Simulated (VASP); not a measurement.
NbC7: single point with PBE

NbC7:

```
CELL_PARAMETERS angstrom
0.00000 3.28481 3.28481
3.28481 0.00000 3.28481
3.28481 3.28481 0.00000
ATOMIC_POSITIONS crystal
Nb 0.25000 0.25000 0.25000
C 0.18151 0.81849 0.81849
C 0.81849 0.18151 0.18151
C 0.81849 0.18151 0.81849
C 0.18151 0.81849 0.18151
C 0.81849 0.81849 0.18151
C 0.18151 0.18151 0.81849
C 0.75000 0.75000 0.75000
```

The cell was generated, and may not be a known phase.

```yaml
Program: VASP 6.6.1
Task: single point
Functional: PBE
Potentials_or_basis: VASP PAW PBE potentials, release 64 (Nb_sv, C)
Cutoff: 600 eV
k_mesh: 4 × 4 × 4
Occupations: gaussian, width 0.2 eV
Spin: no spin polarisation
```

The pressure is -0.5 GPa, the largest force is 0.057 eV/Å and the band gap on the k mesh is zero (an odd number of electrons rules out a gap without spin polarisation).

Forces in eV/Å, atoms in the order of the input:
```
Nb   0.000  0.000  0.000
C   -0.057  0.000  0.000
C    0.057  0.000  0.000
C    0.000 -0.057  0.000
C    0.000  0.057  0.000
C    0.000  0.000 -0.057
C    0.000  0.000  0.057
C    0.000  0.000  0.000
```

Levels at points of the mesh, in eV from the Fermi level:
| k point | band 17 | band 18 | band 19 | band 20 | band 21 | band 22 | band 23 | band 24 | band 25 | band 26 |
| --- | --- | --- | --- | --- | --- | --- | --- | --- | --- | --- |
| (0.00, 0.00, 0.00) | -3.61 | -3.61 | 0.63 | 0.63 | 0.63 | 1.83 | 1.83 | 1.83 | 2.51 | 2.51 |
| (0.50, 0.00, 0.00) | -2.16 | -2.16 | -1.14 | -1.14 | -0.07 | 0.33 | 0.33 | 2.16 | 2.70 | 2.70 |
| (0.50, 0.50, 0.00) | -3.31 | -2.87 | -2.43 | -0.47 | -0.47 | 0.46 | 0.46 | 0.80 | 2.57 | 2.78 |

It took 24 s on 1 thread of Intel Xeon 8481C, with other jobs on the host, peak memory 0.24 GiB.

Caveat: the k points lie up to 0.41 Å⁻¹ apart, too coarse for converged energies and pressures of a metal; an odd number of electrons without spin polarisation forces a metal; a magnetic or distorted state may lie lower.
